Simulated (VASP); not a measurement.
**PdCl4: single point with PBE**

PdCl4:

```
Pd Cl
1.0
    -3.16553    3.16553    2.75677
     3.16553   -3.16553    2.75677
     3.16553    3.16553   -2.75677
Pd Cl
1 4
Cartesian
  0.0000 0.0000 2.7568
  1.5828 1.5828 1.3784
  1.5828 1.5828 -1.3784
  -1.5828 1.5828 1.3784
  1.5828 -1.5828 1.3784
```

The cell was generated, and may not be a known phase.

| Property | Result |
| --- | --- |
| Program | VASP 6.6.1 |
| Task | single point |
| Functional | PBE |
| Potentials or basis | VASP PAW PBE potentials, release 64 (Pd, Cl) |
| Cutoff | 500 eV |
| k mesh | 3 × 3 × 3 |
| Occupations | gaussian, width 0.15 eV |
| Spin | no spin polarisation |

```yaml
Pressure: 0.0 GPa
Band_gap_on_the_k_mesh: zero (bands 19 and 20 overlap by 0.63 eV)
```

Stress tensor (GPa, compression positive):
```
 0.41  0.00  0.00
 0.00  0.41  0.00
 0.00  0.00 -0.75
```

Levels at points of the mesh, in eV from the Fermi level:
```tsv
k point	band 16	band 17	band 18	band 19	band 20	band 21
(0.00, 0.00, 0.00)	-1.37	-1.37	-0.72	0.16	0.40	1.00
```

Wall time 38 s on 1 thread of Intel Xeon 8481C, on a shared host, peak memory 0.23 GiB.

Caveat: the k points lie up to 0.50 Å⁻¹ apart, too coarse for converged energies and pressures of a metal.
